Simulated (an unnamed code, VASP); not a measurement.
KTaO3: VASP beside the unnamed code

```
K Ta O
1.0
     3.91033    0.00000    0.00000
     0.00000    3.91033    0.00000
     0.00000    0.00000    3.91033
K Ta O
1 1 3
Cartesian
  0.0000 0.0000 0.0000
  1.9552 1.9552 1.9552
  1.9552 1.9552 0.0000
  1.9552 0.0000 1.9552
  0.0000 1.9552 1.9552
```

Change from the starting cell: hydrostatic strain -2.0%.

Alike in both runs: task single point; functional HSE06; k mesh 4 × 4 × 4; no spin polarisation.

|  | VASP | unnamed code |
| --- | --- | --- |
| version | VASP 6.6.1 | unnamed code |
| potentials or method | VASP PAW PBE potentials, release 64 (K_sv, Ta_pv, O) | plane waves, PAW |
| plane-wave cutoff (eV) | 520 | 420 |
| occupations | gaussian, width 0.01 eV | fixed |
| valence electrons in the cell | 38 | 40 |

```csv
,VASP,unnamed code,unnamed code less VASP
gap on the k mesh at the Fermi level (eV),3.64,3.73,+0.092
pressure (GPa),14.4,13.9,-0.51
```

VASP's potentials hold 38 valence electrons a cell and the unnamed code's 40, so a difference there can come from the potentials and not from the codes. The unnamed code's warnings: stress exchange threshold loose, stress scf threshold loose.

Neither program's run includes spin-orbit coupling.

How long it took:

- unnamed code: 31 s of wall time on 1 NVIDIA H100 GPU, with 2 threads of an AMD EPYC 7R13 (Zen 3).

Each time is that of a single run on a host shared with other jobs, which can slow it. A time includes anything else that the run computed. The unnamed code was a development build. These times show the scale of the cost.
